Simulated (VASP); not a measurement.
# Si2W (P6_222) in VASP: a series of runs

Si2W is run at these levels: PBEsol+U; tasks: single point.

Everything below comes from runs of VASP 6.6.1. Logs are shortened: lines on timing, memory, paths and dates and some standing lists are left out, and cuts for length are marked.

## Step 1: The cell of the first run

The structure is hexagonal, space group P6_222 (No. 180). The conventional cell has a = 4.617 Å, b = 4.617 Å, c = 6.653 Å, α = 90.00°, β = 90.00°, γ = 120.00°. W (site symmetry 222) has 10 Si at 2.59 to 2.69 Å and 4 W at 3.20 Å within 3.4 Å. Si (site symmetry 2) has 9 Si at 2.57 to 3.23 Å and 5 W at 2.59 to 2.69 Å within 3.4 Å.

## Step 2: Single point, PBEsol+U

Input file INCAR:

```
PREC = Accurate ; ENCUT = 520
EDIFF = 1E-6 ; ISMEAR = -1
SIGMA = 0.05 ; LREAL = F
LASPH = T ; NELM = 150
ALGO = Normal ; ISIF = 2
LWAVE = F ; LCHARG = T
LMAXMIX = 4 ; LDAU = T
LDAUTYPE = 2 ; LDAUL = 2 -1
LDAUU = 1 0 ; LDAUJ = 0 0
LDAUPRINT = 1 ; GGA = PS
LELF = T ; LVHAR = T
NBANDS = 43
```

Input file KPOINTS:

```
Automatic mesh
0
Gamma
  7 7 4
```

Input file POSCAR:

```
Si2W
1.0
    4.6168523821      0.0000000000      0.0000000000
   -2.3084261911      3.9983114484      0.0000000000
    0.0000000000      0.0000000000      6.6532220000
W Si
3 6
Direct
    0.5000000000      0.0000000000      0.5000000000
    0.5000000000      0.5000000000      0.8333333333
    0.0000000000      0.5000000000      0.1666666667
    0.3272520000      0.1636260000      0.1666666667
    0.8363740000      0.1636260000      0.8333333333
    0.1636260000      0.3272520000      0.5000000000
    0.6727480000      0.8363740000      0.1666666667
    0.1636260000      0.8363740000      0.8333333333
    0.8363740000      0.6727480000      0.5000000000
```

Potentials or basis: VASP PAW PBE potentials, release 64 (W_sv, Si).

Command:

```bash
$ cat potpaw_PBE.64/W_sv/POTCAR potpaw_PBE.64/Si/POTCAR > POTCAR
$ mpirun -np 1 vasp_std > vasp.out
```

OUTCAR:

```text
PREC = Accurate
   ENCUT = 520
   EDIFF = 1E-6
   ISMEAR = -1
   LREAL = F
   LASPH = T
   NELM = 150
   ISIF = 2
   GGA = PS

 ion  position               nearest neighbor table
   1  0.500  0.000  0.500-   5 2.59   8 2.59   7 2.59   4 2.59   6 2.65   9 2.65   9 2.65   6 2.65
                             6 2.69   9 2.69   3 3.20   3 3.20   2 3.20   2 3.20
   2  0.500  0.500  0.833-   6 2.59   9 2.59   7 2.59   4 2.59   8 2.65   5 2.65   8 2.65   5 2.65
                             8 2.69   5 2.69   1 3.20   1 3.20   3 3.20   3 3.20
   3  0.000  0.500  0.167-   6 2.59   9 2.59   8 2.59   5 2.59   4 2.65   7 2.65   7 2.65   4 2.65
                             7 2.69   4 2.69   1 3.20   1 3.20   2 3.20   2 3.20
   4  0.327  0.164  0.167-   6 2.57   8 2.57   1 2.59   2 2.59   7 2.62   3 2.65   3 2.65   3 2.69
                             7 2.69   7 2.69
   5  0.836  0.164  0.833-   6 2.57   7 2.57   1 2.59   3 2.59   8 2.62   2 2.65   2 2.65   2 2.69
                             8 2.69   8 2.69
   6  0.164  0.327  0.500-   5 2.57   4 2.57   2 2.59   3 2.59   9 2.62   1 2.65   1 2.65   1 2.69
                             9 2.69   9 2.69
   7  0.673  0.836  0.167-   9 2.57   5 2.57   1 2.59   2 2.59   4 2.62   3 2.65   3 2.65   3 2.69
                             4 2.69   4 2.69
   8  0.164  0.836  0.833-   9 2.57   4 2.57   1 2.59   3 2.59   5 2.62   2 2.65   2 2.65   2 2.69
                             5 2.69   5 2.69
   9  0.836  0.673  0.500-   8 2.57   7 2.57   2 2.59   3 2.59   6 2.62   1 2.65   1 2.65   1 2.69
                             6 2.69   6 2.69

  LATTYP: Found a hexagonal cell.
 ALAT       =     4.6168523821
 C/A-ratio  =     1.4410731488

  Lattice vectors:

 A1 = (   4.6168523821,   0.0000000000,   0.0000000000)
 A2 = (  -2.3084261911,   3.9983114484,   0.0000000000)
 A3 = (   0.0000000000,   0.0000000000,   6.6532220000)

Analysis of symmetry for initial positions (statically):
=====================================================================
 Subroutine PRICEL returns:
 Original cell was already a primitive cell.

 Routine SETGRP: Setting up the symmetry group for a
 hexagonal supercell.
[... 264 lines left out ...]
  o =  0.2942  v = -0.0000  0.5000  0.0000  0.8660 -0.0000  0.0000  0.0000  0.0000  0.0000  0.0000      0.0000  0.0000  0.0000  0.0000  0.0000  0.0000  0.0000  0.0000  0.0000  0.0000
  o =  0.2942  v =  0.0000  0.0000  0.0000  0.0000  0.0000 -0.0000  0.5000  0.0000  0.8660 -0.0000      0.0000  0.0000  0.0000  0.0000  0.0000  0.0000  0.0000  0.0000  0.0000  0.0000
  o =  0.3368  v =  0.0000  0.0000  0.0000  0.0000  0.0000 -0.7692  0.0000 -0.4595 -0.0000 -0.4441      0.0000  0.0000  0.0000  0.0000  0.0000  0.0000  0.0000  0.0000  0.0000  0.0000
  o =  0.3368  v = -0.7692  0.0000 -0.4595 -0.0000 -0.4441  0.0000  0.0000  0.0000  0.0000  0.0000      0.0000  0.0000  0.0000  0.0000  0.0000  0.0000  0.0000  0.0000  0.0000  0.0000
  o =  0.3768  v = -0.5000 -0.0000  0.0000  0.0000  0.8660  0.0000  0.0000  0.0000  0.0000  0.0000      0.0000  0.0000  0.0000  0.0000  0.0000  0.0000  0.0000  0.0000  0.0000  0.0000
  o =  0.3768  v =  0.0000  0.0000  0.0000  0.0000  0.0000 -0.5000 -0.0000  0.0000  0.0000  0.8660      0.0000  0.0000  0.0000  0.0000  0.0000  0.0000  0.0000  0.0000  0.0000  0.0000
  o =  0.3850  v =  0.0000  0.0000  0.0000  0.0000  0.0000 -0.0000  0.8660  0.0000 -0.5000  0.0000      0.0000  0.0000  0.0000  0.0000  0.0000  0.0000  0.0000  0.0000  0.0000  0.0000
  o =  0.3850  v = -0.0000  0.8660  0.0000 -0.5000  0.0000  0.0000  0.0000  0.0000  0.0000  0.0000      0.0000  0.0000  0.0000  0.0000  0.0000  0.0000  0.0000  0.0000  0.0000  0.0000
  o =  0.4356  v = -0.3980 -0.0000  0.8882  0.0000 -0.2298  0.0000  0.0000  0.0000  0.0000  0.0000      0.0000  0.0000  0.0000  0.0000  0.0000  0.0000  0.0000  0.0000  0.0000  0.0000
  o =  0.4356  v =  0.0000  0.0000  0.0000  0.0000  0.0000 -0.3980 -0.0000  0.8882  0.0000 -0.2298      0.0000  0.0000  0.0000  0.0000  0.0000  0.0000  0.0000  0.0000  0.0000  0.0000

 number of electron      66.0000007 magnetization

 Free energy of the ion-electron system (eV)
  ---------------------------------------------------
  ext. energy  EPLUGINS =         0.00000000
  ---------------------------------------------------
  free energy    TOTEN  =       -75.81374131 eV

  energy without entropy =      -75.81107213  energy(sigma->0) =      -75.81240672

 E-fermi :  12.2999     XC(G=0): -12.5479

 val. band max:       12.1844698459   @ k =   0.4286   0.0000   0.5000
 cond. band min:      12.4501843001   @ k =   0.4286   0.0000   0.0000
 fundamental gap:      0.2657144542
 Fermi energy:        12.2999313368

 k-point     1 :       0.0000    0.0000    0.0000
  band No.  band energies     occupation
      1     -62.1219      2.00000
      2     -62.1101      2.00000
      3     -62.1101      2.00000
      4     -26.4805      2.00000
      5     -26.4749      2.00000
      6     -26.4749      2.00000
[... 1093 lines left out ...]
     42      15.3980      0.00000
     43      15.4770      0.00000

------------------------ aborting loop because EDIFF is reached ----------------------------------------

  FORCE on cell =-STRESS in cart. coord.  units (eV):
  Direction    XX          YY          ZZ          XY          YZ          ZX
  --------------------------------------------------------------------------------------
  -------------------------------------------------------------------------------------
  Total       -3.3967905     -3.3967905     -3.4948751      0.0000000      0.0000000      0.0000000
  in kB      -44.3123433    -44.3123433    -45.5918929      0.0000000      0.0000000      0.0000000
  external PRESSURE =     -44.7388598 kB  Pullay stress =       0.0000000 kB

 VOLUME and BASIS-vectors are now :
 -----------------------------------------------------------------------------
  energy-cutoff  :      520.00
  volume of cell :      122.82
      direct lattice vectors                 reciprocal lattice vectors
     4.616852382  0.000000000  0.000000000     0.216597785  0.125052790  0.000000000
    -2.308426191  3.998311448  0.000000000     0.000000000  0.250105579  0.000000000
     0.000000000  0.000000000  6.653222000     0.000000000  0.000000000  0.150303116

 POSITION                                       TOTAL-FORCE (eV/Angst)
 -----------------------------------------------------------------------------------
      2.30843      0.00000      3.32661         0.000000      0.000000     -0.000000
      1.15421      1.99916      5.54435         0.000000      0.000000     -0.000000
     -1.15421      1.99916      1.10887         0.000000      0.000000     -0.000000
      1.13316      0.65423      1.10887         0.013210      0.007627      0.000000
      3.48370      0.65423      5.54435        -0.013210      0.007627     -0.000000
     -0.00000      1.30846      3.32661        -0.000000      0.015253     -0.000000
      1.17527      3.34408      1.10887        -0.013210     -0.007627      0.000000
     -1.17527      3.34408      5.54435         0.013210     -0.007627      0.000000
      2.30843      2.68986      3.32661         0.000000     -0.015253     -0.000000
 -----------------------------------------------------------------------------------
    total drift:                               -0.000000     -0.000000      0.000000

  FREE ENERGIE OF THE ION-ELECTRON SYSTEM (eV)
  ---------------------------------------------------
  free  energy   TOTEN  =       -75.8137413069 eV

  energy  without entropy=      -75.8110721286  energy(sigma->0) =      -75.81240672
```

OSZICAR:

```text
N       E                     dE             d eps       ncg     rms          rms(c)
DAV:   1     0.626768669741E+03    0.62677E+03   -0.34897E+04  2152   0.156E+03
DAV:   2    -0.372260180284E+02   -0.66399E+03   -0.64055E+03  2176   0.444E+02
DAV:   3    -0.774501127120E+02   -0.40224E+02   -0.38641E+02  2631   0.984E+01
DAV:   4    -0.785034361341E+02   -0.10533E+01   -0.10415E+01  2544   0.144E+01
DAV:   5    -0.785222632741E+02   -0.18827E-01   -0.18773E-01  2533   0.219E+00    0.433E+01
DAV:   6    -0.761676679777E+02    0.23546E+01   -0.12273E+01  2518   0.169E+01    0.147E+01
DAV:   7    -0.758882029714E+02    0.27947E+00   -0.11754E+00  2469   0.433E+00    0.744E+00
DAV:   8    -0.758154904386E+02    0.72713E-01   -0.15962E-01  2509   0.210E+00    0.551E-01
DAV:   9    -0.758142534805E+02    0.12370E-02   -0.12934E-02  2824   0.443E-01    0.344E-01
DAV:  10    -0.758138625014E+02    0.39098E-03   -0.28180E-03  2570   0.340E-01    0.989E-02
DAV:  11    -0.758137430757E+02    0.11943E-03   -0.47972E-04  2544   0.128E-01    0.297E-02
DAV:  12    -0.758137425555E+02    0.52021E-06   -0.25469E-05  2674   0.247E-02    0.114E-02
DAV:  13    -0.758137413756E+02    0.11798E-05   -0.22924E-06  1848   0.702E-03    0.211E-03
DAV:  14    -0.758137413069E+02    0.68696E-07   -0.16838E-07  1282   0.227E-03
   1 F= -.75813741E+02 E0= -.75812407E+02  d E =-.266918E-02
```

stdout:

```text
POSCAR found type information on POSCAR W Si
 POSCAR found :  2 types and       9 ions
 scaLAPACK will be used
 -----------------------------------------------------------------------------
|                                                                             |
|                                                                             |
|     You enforced a specific xc type in the INCAR file but a different       |
|     I HOPE YOU KNOW WHAT YOU ARE DOING!                                     |
|                                                                             |
 -----------------------------------------------------------------------------

 LDA part: xc-table for (Slater+PW92), standard interpolation
 POSCAR, INCAR and KPOINTS ok, starting setup
 FFT: planning ... GRIDC
 FFT: planning ... GRID_SOFT
 FFT: planning ... GRID
 WAVECAR not read
 entering main loop
```

It took 65 s on 1 thread of Intel Xeon 6975P-C (Granite Rapids), shared host; peak memory 0.29 GiB.

What came out:

* Free energy: -75.8137 eV
* Pressure: -4.5 GPa
* Largest force: 0.015 eV/Å
* Band gap on the k mesh: 0.27 eV (least direct gap 0.73 eV)

Forces in eV/Å, atoms in the order of the input:
```
W    0.000  0.000  0.000
W    0.000  0.000  0.000
W    0.000  0.000  0.000
Si   0.013  0.008  0.000
Si  -0.013  0.008  0.000
Si   0.000  0.015  0.000
Si  -0.013 -0.008  0.000
Si   0.013 -0.008  0.000
Si   0.000 -0.015  0.000
```

Stress tensor (GPa, compression positive):
```
-4.43  0.00  0.00
 0.00 -4.43  0.00
 0.00  0.00 -4.56
```

Levels at points of the mesh, in eV from the valence-band top:
```csv
k point,band 30,band 31,band 32,band 33,band 34,band 35,band 36,band 37
"(0.00, 0.00, 0.00)",-3.27,-2.91,-2.50,-0.86,2.27,2.27,2.42,2.43
"(0.00, 0.00, 0.50)",-2.63,-2.52,-0.63,-0.63,1.83,2.11,2.11,2.35
```

Eigenvalues of the final occupation matrices:
```
    site  spin  trace               eigenvalues
site 1 d     1   1.83  0.29 0.34 0.38 0.39 0.44
site 1 d     2   1.83  0.29 0.34 0.38 0.39 0.44
site 2 d     1   1.83  0.29 0.34 0.38 0.38 0.44
site 2 d     2   1.83  0.29 0.34 0.38 0.38 0.44
site 3 d     1   1.83  0.29 0.34 0.38 0.38 0.44
site 3 d     2   1.83  0.29 0.34 0.38 0.38 0.44
```

Caveat: the cell stands under tension; the PAW data sets were made with another functional, which shifts forces and pressure a little; spin-orbit coupling is left out, which moves the levels of the heavy elements; the U is typed as a test and isn't derived for this compound.

## Step 3: Single point, PBEsol+U

Input file INCAR:

```
SYSTEM = Si2W
PREC     = Accurate       ! precision mode
ENCUT    = 520            ! plane-wave cutoff, eV
EDIFF    = 1E-7           ! SCF threshold, eV
ISMEAR   = -1             ! smearing method
SIGMA    = 0.05           ! smearing width, eV
LREAL    = .FALSE.        ! projectors in reciprocal space
LASPH    = .TRUE.         ! aspherical terms in the spheres
NELM     = 150            ! most SCF steps
ALGO     = Normal         ! electronic algorithm
ISIF     = 2              ! what is computed and relaxed
LWAVE    = .FALSE.        ! write WAVECAR
LCHARG   = .FALSE.        ! write CHGCAR
LMAXMIX  = 4              ! l up to which the mixer works
LDAU     = .TRUE.         ! DFT+U
LDAUTYPE = 2            
LDAUL    = 2 -1           ! shell
LDAUU    = 3 0            ! U, eV
LDAUJ    = 0 0          
LDAUPRINT= 1            
GGA      = PS             ! functional
NBANDS   = 43             ! bands
```

Input file KPOINTS:

```
Automatic mesh
0
G
  7 7 4
  0 0 0
```

POSCAR is that of step 2.

Potentials or basis: VASP PAW PBE potentials, release 64 (W_sv, Si).

Command:

```bash
$ cat potpaw_PBE.64/W_sv/POTCAR potpaw_PBE.64/Si/POTCAR > POTCAR
$ mpirun -np 1 vasp_std > vasp.out
```

OUTCAR:

```text
SYSTEM = Si2W
   PREC = Accurate
   ENCUT = 520
   EDIFF = 1E-7
   ISMEAR = -1
   LREAL = .FALSE.
   LASPH = .TRUE.
   NELM = 150
   ISIF = 2
   GGA = PS

 ion  position               nearest neighbor table
   1  0.500  0.000  0.500-   5 2.59   8 2.59   7 2.59   4 2.59   6 2.65   9 2.65   9 2.65   6 2.65
                             6 2.69   9 2.69   3 3.20   3 3.20   2 3.20   2 3.20
   2  0.500  0.500  0.833-   6 2.59   9 2.59   7 2.59   4 2.59   8 2.65   5 2.65   8 2.65   5 2.65
                             8 2.69   5 2.69   1 3.20   1 3.20   3 3.20   3 3.20
   3  0.000  0.500  0.167-   6 2.59   9 2.59   8 2.59   5 2.59   4 2.65   7 2.65   7 2.65   4 2.65
                             7 2.69   4 2.69   1 3.20   1 3.20   2 3.20   2 3.20
   4  0.327  0.164  0.167-   6 2.57   8 2.57   1 2.59   2 2.59   7 2.62   3 2.65   3 2.65   3 2.69
                             7 2.69   7 2.69
   5  0.836  0.164  0.833-   6 2.57   7 2.57   1 2.59   3 2.59   8 2.62   2 2.65   2 2.65   2 2.69
                             8 2.69   8 2.69
   6  0.164  0.327  0.500-   5 2.57   4 2.57   2 2.59   3 2.59   9 2.62   1 2.65   1 2.65   1 2.69
                             9 2.69   9 2.69
   7  0.673  0.836  0.167-   9 2.57   5 2.57   1 2.59   2 2.59   4 2.62   3 2.65   3 2.65   3 2.69
                             4 2.69   4 2.69
   8  0.164  0.836  0.833-   9 2.57   4 2.57   1 2.59   3 2.59   5 2.62   2 2.65   2 2.65   2 2.69
[... 1415 lines left out ...]
     43      15.5541      0.00000

------------------------ aborting loop because EDIFF is reached ----------------------------------------

  FORCE on cell =-STRESS in cart. coord.  units (eV):
  Direction    XX          YY          ZZ          XY          YZ          ZX
  --------------------------------------------------------------------------------------
  -------------------------------------------------------------------------------------
  Total       -2.0148293     -2.0148293     -2.1677329      0.0000000      0.0000000      0.0000000
  in kB      -26.2841666    -26.2841666    -28.2788488      0.0000000      0.0000000      0.0000000
  external PRESSURE =     -26.9490607 kB  Pullay stress =       0.0000000 kB

 VOLUME and BASIS-vectors are now :
 -----------------------------------------------------------------------------
  energy-cutoff  :      520.00
  volume of cell :      122.82
      direct lattice vectors                 reciprocal lattice vectors
     4.616852382  0.000000000  0.000000000     0.216597785  0.125052790  0.000000000
    -2.308426191  3.998311448  0.000000000     0.000000000  0.250105579  0.000000000
     0.000000000  0.000000000  6.653222000     0.000000000  0.000000000  0.150303116

 POSITION                                       TOTAL-FORCE (eV/Angst)
 -----------------------------------------------------------------------------------
      2.30843      0.00000      3.32661        -0.000000      0.000000      0.000000
      1.15421      1.99916      5.54435        -0.000000     -0.000000     -0.000000
     -1.15421      1.99916      1.10887        -0.000000      0.000000     -0.000000
      1.13316      0.65423      1.10887        -0.019761     -0.011409      0.000000
      3.48370      0.65423      5.54435         0.019761     -0.011409      0.000000
     -0.00000      1.30846      3.32661         0.000000     -0.022818      0.000000
      1.17527      3.34408      1.10887         0.019761      0.011409      0.000000
     -1.17527      3.34408      5.54435        -0.019761      0.011409     -0.000000
      2.30843      2.68986      3.32661        -0.000000      0.022818      0.000000
 -----------------------------------------------------------------------------------
    total drift:                               -0.000000     -0.000000      0.000000

  FREE ENERGIE OF THE ION-ELECTRON SYSTEM (eV)
  ---------------------------------------------------
  free  energy   TOTEN  =       -68.9512124745 eV

  energy  without entropy=      -68.9494602244  energy(sigma->0) =      -68.95033635
```

It took 64 s on 1 thread of Intel Xeon 6975P-C (Granite Rapids), shared host; peak memory 0.29 GiB.

What came out:

| Property | Result |
| --- | --- |
| Free energy | -68.9512 eV |
| Pressure | -2.7 GPa |
| Largest force | 0.023 eV/Å |
| Band gap on the k mesh | 0.36 eV (least direct gap 0.84 eV) |

Forces in eV/Å, atoms in the order of the input:
```
W    0.000  0.000  0.000
W    0.000  0.000  0.000
W    0.000  0.000  0.000
Si  -0.020 -0.011  0.000
Si   0.020 -0.011  0.000
Si   0.000 -0.023  0.000
Si   0.020  0.011  0.000
Si  -0.020  0.011  0.000
Si   0.000  0.023  0.000
```

Eigenvalues of the final occupation matrices:
```csv
site,spin,trace,eigenvalues
site 1 d,1,1.80,0.28 0.33 0.37 0.38 0.44
site 1 d,2,1.80,0.28 0.33 0.37 0.38 0.44
site 2 d,1,1.80,0.28 0.33 0.37 0.38 0.44
site 2 d,2,1.80,0.28 0.33 0.37 0.38 0.44
site 3 d,1,1.80,0.28 0.33 0.37 0.38 0.44
site 3 d,2,1.80,0.28 0.33 0.37 0.38 0.44
```

Caveat: the PAW data sets were made with another functional, which shifts forces and pressure a little; spin-orbit coupling is left out, which moves the levels of the heavy elements; the U is typed as a test and isn't derived for this compound. A k mesh can miss the band edges.
